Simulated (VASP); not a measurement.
# CsN (P6_3mc) in VASP: further runs

The runs below take CsN through relaxation of cell and atoms, single point, with PBEsol.

Program: VASP 6.6.1. These are calculated values, not measurements. Logs are shortened: lines on timing, memory, paths and dates and some standing lists are left out, and cuts for length are marked.

**1. The cell of the first run**

The structure is hexagonal, space group P6_3mc (No. 186). Conventional cell: a = 4.378 Å, b = 4.378 Å, c = 7.315 Å, α = 90.00°, β = 90.00°, γ = 120.00°. Cs (site symmetry 3m) has 4 N at 2.59 to 2.74 Å within 3.4 Å. N (site symmetry 3m) has 4 Cs at 2.59 to 2.74 Å within 3.4 Å.

**2. Relaxation of cell and atoms, PBEsol**

INCAR

```
SYSTEM = CsN
ALGO     = Normal         ! electronic algorithm
EDIFF    = 1E-7           ! SCF threshold, eV
EDIFFG   = -0.03          ! ionic threshold
ENCUT    = 600            ! plane-wave cutoff, eV
GGA      = PS             ! functional
GGA_COMPAT= .FALSE.      
IBRION   = 2              ! ionic algorithm
ISIF     = 3              ! what is computed and relaxed
ISMEAR   = -1             ! smearing method
LASPH    = .TRUE.         ! aspherical terms in the spheres
LCHARG   = .FALSE.        ! write CHGCAR
LREAL    = .FALSE.        ! projectors in reciprocal space
LWAVE    = .FALSE.        ! write WAVECAR
NELM     = 120            ! most SCF steps
NELMIN   = 4            
NSW      = 80             ! ionic steps
PREC     = Accurate       ! precision mode
SIGMA    = 0.02           ! smearing width, eV
```

KPOINTS

```
k-points
0
G
  6 6 3
  0 0 0
```

POSCAR

```
CsN
1.0
    4.3777303828      0.0000000000      0.0000000000
   -2.1888651914      3.7912257225      0.0000000000
    0.0000000000      0.0000000000      7.3150544230
Cs N
2 2
Direct
    0.3333333333      0.6666666667      0.0101341501
    0.6666666667      0.3333333333      0.5101341501
    0.3333333333      0.6666666667      0.3648658499
    0.6666666667      0.3333333333      0.8648658499
```

Potentials or basis: VASP PAW PBE potentials, release 64 (Cs_sv, N).

Started as:

```bash
$ cat potpaw_PBE.64/Cs_sv/POTCAR potpaw_PBE.64/N/POTCAR > POTCAR
$ mpirun -np 1 vasp_std > vasp.out
```

OUTCAR:

```text
SYSTEM = CsN
   EDIFF = 1E-7
   EDIFFG = -0.03
   ENCUT = 600
   GGA = PS
   IBRION = 2
   ISIF = 3
   ISMEAR = -1
   LASPH = .TRUE.
   LREAL = .FALSE.
   NELM = 120
   NELMIN = 4
   NSW = 80
   PREC = Accurate

 ion  position               nearest neighbor table
   1  0.333  0.667  0.010-
   2  0.667  0.333  0.510-
   3  0.333  0.667  0.365-
   4  0.667  0.333  0.865-

  LATTYP: Found a hexagonal cell.
 ALAT       =     4.3777303828
 C/A-ratio  =     1.6709696083

  Lattice vectors:

 A1 = (   4.3777303828,   0.0000000000,   0.0000000000)
 A2 = (  -2.1888651914,   3.7912257225,   0.0000000000)
 A3 = (   0.0000000000,   0.0000000000,   7.3150544230)

Analysis of symmetry for initial positions (statically):
=====================================================================
 Subroutine PRICEL returns:
 Original cell was already a primitive cell.

 Routine SETGRP: Setting up the symmetry group for a
 hexagonal supercell.

 Subroutine GETGRP returns: Found 12 space group operations
 (whereof  6 operations were pure point group operations)
 out of a pool of 24 trial point group operations.

The static configuration has the point symmetry C_3v.
 The point group associated with its full space group is C_6v.

Analysis of symmetry for dynamics (positions and initial velocities):
=====================================================================
 Subroutine PRICEL returns:
 Original cell was already a primitive cell.

 Routine SETGRP: Setting up the symmetry group for a
 hexagonal supercell.

 Subroutine GETGRP returns: Found 12 space group operations
 (whereof  6 operations were pure point group operations)
 out of a pool of 24 trial point group operations.

The dynamic configuration has the point symmetry C_3v.
 The point group associated with its full space group is C_6v.

 Subroutine INISYM returns: Found 12 space group operations
 (whereof  6 operations are pure point group operations),
 and found     1 'primitive' translations

----------------------------------------------------------------------------------------

                                     Primitive cell

  volume of cell :     121.4077

  direct lattice vectors                    reciprocal lattice vectors
     4.377730383  0.000000000  0.000000000     0.228428869  0.131883469  0.000000000
    -2.188865191  3.791225723  0.000000000     0.000000000  0.263766938  0.000000000
     0.000000000  0.000000000  7.315054423     0.000000000  0.000000000  0.136704383

  length of vectors
     4.377730383  4.377730383  7.315054423     0.263766938  0.263766938  0.136704383

  position of ions in fractional coordinates (direct lattice)
     0.333333333  0.666666667  0.010134150
     0.666666667  0.333333333  0.510134150
     0.333333333  0.666666667  0.364865850
     0.666666667  0.333333333  0.864865850

  ion indices of the primitive-cell ions
   primitive index   ion index
                 1           1
                 2           2
                 3           3
                 4           4

----------------------------------------------------------------------------------------

 KPOINTS: k-points

Automatic generation of k-mesh.
 Grid dimensions read from file:
 generate k-points for:    6    6    3

 Generating k-lattice:

  Cartesian coordinates                     Fractional coordinates (reciprocal lattice)
     0.038071478  0.021980578  0.000000000     0.166666667  0.000000000  0.000000000
     0.000000000  0.043961156  0.000000000     0.000000000  0.166666667  0.000000000
     0.000000000  0.000000000  0.045568128     0.000000000  0.000000000  0.333333333

  Length of vectors
     0.043961156  0.043961156  0.045568128

  Shift w.r.t. Gamma in fractional coordinates (k-lattice)
     0.000000000  0.000000000  0.000000000

 Subroutine IBZKPT returns following result:
 ===========================================

 Found     14 irreducible k-points:

 Following reciprocal coordinates:
            Coordinates               Weight
  0.000000  0.000000  0.000000      1.000000
  0.166667 -0.000000  0.000000      6.000000
  0.333333 -0.000000  0.000000      6.000000
  0.500000  0.000000  0.000000      3.000000
  0.166667  0.166667  0.000000      6.000000
  0.333333  0.166667  0.000000     12.000000
  0.333333  0.333333  0.000000      2.000000
  0.000000  0.000000  0.333333      2.000000
  0.166667 -0.000000  0.333333     12.000000
  0.333333 -0.000000  0.333333     12.000000
  0.500000  0.000000  0.333333      6.000000
  0.166667  0.166667  0.333333     12.000000
  0.333333  0.166667  0.333333     24.000000
  0.333333  0.333333  0.333333      4.000000
   k-points           NKPTS =     14   k-points in BZ     NKDIM =     14   number of bands    NBANDS=     18
   number of dos      NEDOS =    301   number of ions     NIONS =      4
   total plane-waves  NPLWV =  77760
   dimension x,y,z NGX =    36 NGY =   36 NGZ =   60
   dimension x,y,z NGXF=    72 NGYF=   72 NGZF=  120
   ions per type =               2   2
   NGX,Y,Z   is equivalent  to a cutoff of  13.67, 13.67, 13.64 a.u.
   NGXF,Y,Z  is equivalent  to a cutoff of  27.34, 27.34, 27.27 a.u.
 SYSTEM =  CsN
   PREC   = accura    normal or accurate (medium, high low for compatibility)
   ISTART =      0    job   : 0-new  1-cont  2-samecut
   ICHARG =      2    charge: 1-file 2-atom 10-const
   ISPIN  =      1    spin polarized calculation?
   LNONCOLLINEAR =      F non collinear calculations
   LSORBIT =      F    spin-orbit coupling
   LASPH  =      T    aspherical Exc in radial PAW
   ENCUT  =  600.0 eV  44.10 Ry    6.64 a.u.   8.74  8.74 14.61*2*pi/ulx,y,z
   NELM   =    120;   NELMIN=  4; NELMDL= -5     # of ELM steps
   EDIFF  = 0.1E-06   stopping-criterion for ELM
   LREAL  =      F    real-space projection
   EDIFFG = -.3E-01   stopping-criterion for IOM
   NSW    =     80    number of steps for IOM
   IBRION =      2    ionic relax: 0-MD 1-quasi-New 2-CG
   NFREE  =      1    steps in history (QN), initial steepest desc. (CG)
   ISIF   =      3    stress and relaxation
   ISYM   =      2    0-nonsym 1-usesym 2-fastsym
   POTIM  = 0.5000    time-step for ionic-motion
   TEBEG  =    0.0;   TEEND  =   0.0 temperature during run
   PSTRESS=    0.0 pullay stress
   NELECT =      28.0000    total number of electrons
   NUPDOWN=      -1.0000    fix difference up-down
   EMIN   =  10.00;   EMAX   =-10.00  energy-range for DOS
   EFERMI =   0.00;   METHOD = LEGACY
   ISMEAR =    -1;   SIGMA  =   0.02  broadening in eV -4-tet -1-fermi 0-gaus
   EFERMI_NEDOS =   21; number of points for ismear=-14 and -15
   IALGO  =     38    algorithm
   IMIX   =      4    mixing-type and parameters
     AMIX     =   0.40;   BMIX     =  1.00
     AMIX_MAG =   1.60;   BMIX_MAG =  1.00
  volume/ion in A,a.u.               =      30.35       204.82
  Fermi-wavevector in a.u.,A,eV,Ry     =   1.003950  1.897190 13.713526  1.007916
  Thomas-Fermi vector in A             =   2.136535
   LORBIT       =      0    0 simple, 1 ext, 2 COOP (PROOUT), +10 PAW based schemes
   GGA     = PS    functional components
   LHFCALC =     F    Hartree Fock is set to
   AEXX    =    0.0000 exact exchange contribution
   IVDW    =     0    specifies the selected vdW correction
   LEPSILON=     F    determine dielectric tensor
   LRPA    =     F    only Hartree local field effects (RPA)
 conjugate gradient relaxation of ions
 non-spin polarized calculation
  energy-cutoff  :      600.00
  volume of cell :      121.41
 maximum number of plane-waves:      4072
 NGX is ok and might be reduce to    36

--------------------------------------- Ionic step        1  -------------------------------------------

 number of electron      27.9999999 magnetization

 Free energy of the ion-electron system (eV)
  ---------------------------------------------------
  ext. energy  EPLUGINS =         0.00000000
  ---------------------------------------------------
  free energy    TOTEN  =       -11.56432644 eV

  energy without entropy =      -11.55053333  energy(sigma->0) =      -11.55742989

------------------------ aborting loop because EDIFF is reached ----------------------------------------

  FORCE on cell =-STRESS in cart. coord.  units (eV):
  Direction    XX          YY          ZZ          XY          YZ          ZX
  --------------------------------------------------------------------------------------
  -------------------------------------------------------------------------------------
  Total        0.1558969      0.1558969      0.3601305      0.0000000      0.0000000      0.0000000
  in kB        2.0573199      2.0573199      4.7525235      0.0000000      0.0000000      0.0000000
  external PRESSURE =       2.9557211 kB  Pullay stress =       0.0000000 kB

 VOLUME and BASIS-vectors are now :
 -----------------------------------------------------------------------------
  energy-cutoff  :      600.00
  volume of cell :      121.41
      direct lattice vectors                 reciprocal lattice vectors
     4.377730383  0.000000000  0.000000000     0.228428869  0.131883469  0.000000000
    -2.188865191  3.791225723  0.000000000     0.000000000  0.263766938  0.000000000
     0.000000000  0.000000000  7.315054423     0.000000000  0.000000000  0.136704383
[... 39 lines left out ...]
 POSITION                                       TOTAL-FORCE (eV/Angst)
 -----------------------------------------------------------------------------------
     -0.00000      2.53224      0.07317         0.000000      0.000000     -0.011270
      2.19298      1.26612      3.74658         0.000000      0.000000     -0.011270
     -0.00000      2.53224      2.68189        -0.000000      0.000000      0.011270
      2.19298      1.26612      6.35531        -0.000000     -0.000000      0.011270
 -----------------------------------------------------------------------------------
    total drift:                               -0.000000      0.000000      0.000028

  FREE ENERGIE OF THE ION-ELECTRON SYSTEM (eV)
  ---------------------------------------------------
  free  energy   TOTEN  =       -11.5660312357 eV

  energy  without entropy=      -11.5525487488  energy(sigma->0) =      -11.55928999

--------------------------------------- Ionic step        3  -------------------------------------------

 number of electron      27.9999998 magnetization

 Free energy of the ion-electron system (eV)
  ---------------------------------------------------
  ext. energy  EPLUGINS =         0.00000000
  ---------------------------------------------------
  free energy    TOTEN  =       -11.56659865 eV

  energy without entropy =      -11.55342927  energy(sigma->0) =      -11.56001396

 E-fermi :   0.1451     XC(G=0):  -8.1143

 val. band max:        0.1335140550   @ k =   0.1667  -0.0000   0.3333
 cond. band min:       0.1654501248   @ k =   0.3333   0.1667   0.3333
 fundamental gap:      0.0319360699
 Fermi energy:         0.1451440295

 k-point     1 :       0.0000    0.0000    0.0000
  band No.  band energies     occupation
      1     -20.2805      2.00000
      2     -20.1136      2.00000
      3     -12.0166      2.00000
      4     -11.1746      2.00000
      5      -6.8610      2.00000
      6      -6.8610      2.00000
[... 10 lines left out ...]
     17       3.4963      0.00000
     18       5.2556      0.00000
[... 293 lines left out ...]
 POSITION                                       TOTAL-FORCE (eV/Angst)
 -----------------------------------------------------------------------------------
     -0.00000      2.53723      0.07214        -0.000000      0.000000      0.003910
      2.19731      1.26862      3.76226        -0.000000     -0.000000      0.003910
     -0.00000      2.53723      2.69544         0.000000     -0.000000     -0.003910
      2.19731      1.26862      6.38556         0.000000      0.000000     -0.003910
 -----------------------------------------------------------------------------------
    total drift:                               -0.000000      0.000000      0.000378

  FREE ENERGIE OF THE ION-ELECTRON SYSTEM (eV)
  ---------------------------------------------------
  free  energy   TOTEN  =       -11.5665986477 eV

  energy  without entropy=      -11.5534292704  energy(sigma->0) =      -11.56001396

 reached required accuracy - stopping structural energy minimisation
```

It took 84 s on 1 thread of Intel Xeon 8481C, shared host; peak memory 0.28 GiB.

What came out:

* Free energy: -11.5666 eV
* Relaxed volume: 30.86 Å³/atom
* Relaxed cell: a = 4.395 Å, b = 4.395 Å, c = 7.380 Å, α = 90.00°, β = 90.00°, γ = 120.00°
* Space group after relaxing (to 0.1 Å): P6_3mc (No. 186)
* Energy gained by relaxing: 0.6 meV/atom
* Ionic steps: 3
* Pressure after relaxing: 0.0 GPa
* Largest force after relaxing: 0.004 eV/Å
* Band gap on the k mesh: zero (bands 14 and 15 overlap by 0.64 eV)

Forces in eV/Å, atoms in the order of the input:
```
Cs   0.000  0.000  0.004
Cs   0.000  0.000  0.004
N    0.000  0.000 -0.004
N    0.000  0.000 -0.004
```

The path:
```
step  energy change (eV)  largest force (eV/Å)  pressure (GPa)  volume (Å³)
   1              0.0000                0.0266            0.30       121.41
   2             -0.0017                0.0113            0.15       122.39
   3             -0.0023                0.0039            0.01       123.44
```

Final structure:
```cif
data_structure
_symmetry_space_group_name_H-M 'P 1'
_symmetry_Int_Tables_number 1
_cell_length_a 4.3946
_cell_length_b 4.3946
_cell_length_c 7.3802
_cell_angle_alpha 90.000
_cell_angle_beta 90.000
_cell_angle_gamma 120.000
_cell_volume 123.44
loop_
_atom_site_label
_atom_site_type_symbol
_atom_site_fract_x
_atom_site_fract_y
_atom_site_fract_z
_atom_site_occupancy
Cs1 Cs 0.33333 0.66667 0.00978 1
Cs2 Cs 0.66667 0.33333 0.50978 1
N1 N 0.33333 0.66667 0.36522 1
N2 N 0.66667 0.33333 0.86522 1
```

Caveat: the PAW data sets were made with another functional, which shifts forces and pressure a little; spin-orbit coupling is left out, which moves the levels of the heavy elements.

(Part 1 of 2 ends here.)

The gap in the log of VASP goes by the Fermi energy; the results here count the filled bands.